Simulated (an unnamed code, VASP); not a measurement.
## CaS: VASP beside the unnamed code

INCAR

```
ALGO = Normal ; EDIFF = 1E-6
ENCUT = 500 ; GGA_COMPAT = False
ISIF = 2 ; ISMEAR = -1
LASPH = True ; LCHARG = False
LREAL = False ; LWAVE = False
NBANDS = 15 ; NELM = 120
PREC = Accurate ; SIGMA = 0.05
```

The input KPOINTS:

```
k-points
0
Gamma
  8 8 8
```

File POSCAR:

```
CaS
1.0
    0.0000000000      2.8618283633      2.8618283633
    2.8618283633      0.0000000000      2.8618283633
    2.8618283633      2.8618283633      0.0000000000
Ca S
1 1
Direct
    0.0000000000      0.0000000000      0.0000000000
    0.5000000000      0.5000000000      0.5000000000
```

input.yaml

```yaml
crystal:
  lattice:
    - [0.0, 2.8618283633, 2.8618283633]
    - [2.8618283633, 0.0, 2.8618283633]
    - [2.8618283633, 2.8618283633, 0.0]
  atoms:
    - { symbol: Ca, position: [0.0, 0.0, 0.0] }
    - { symbol: S, position: [0.5, 0.5, 0.5] }
hamiltonian:
  xc: lda
  pseudopotentials: { kind: paw }
kpoints:
  mp_grid: { grid: [8, 8, 8] }
scf:
  occupations: { method: fermi_dirac, width: 0.05 }
output:
  forces: true
  stress: true
  eigenvalues: true
```

Alike in both runs: task single point; functional LDA; k mesh 8 × 8 × 8; occupations fermi-dirac, width 0.05 eV; no spin polarisation.

|  | VASP | unnamed code |
| --- | --- | --- |
| version | VASP 6.6.1 | unnamed code |
| potentials or method | VASP PAW LDA potentials, release 64 (Ca_sv, S) | unnamed-code PAW |
| plane-wave cutoff (eV) | 500 | 420 |
| valence electrons in the cell | 16 | 16 |

The unnamed code gave:

| Item | Value |
| --- | --- |
| gap on the k mesh at the Fermi level (eV) | 2.19 |
| least direct gap on the mesh (eV) | 3.00 |
| pressure (GPa) | -4.8 |

Q: Which values does VASP return?

A: gap on the k mesh at the Fermi level (eV): 2.18; least direct gap on the mesh (eV): 2.99; pressure (GPa): -4.6.

LDA's correlation is that of Perdew and Zunger in VASP and of Perdew and Wang (1992) in the unnamed code.

How long it took:

- unnamed code: 1.1 s of wall time on 1 thread of an Intel Xeon at 2.3 GHz, started by `dft run input.yaml --threads 1 --pin off --max-ram 3584MiB --backend cpu --events-out ev --progress --plain --runs-dir out`.

Each run was timed once on a shared host, so it is rough. A time includes anything else that the run computed. The unnamed code was a development build.
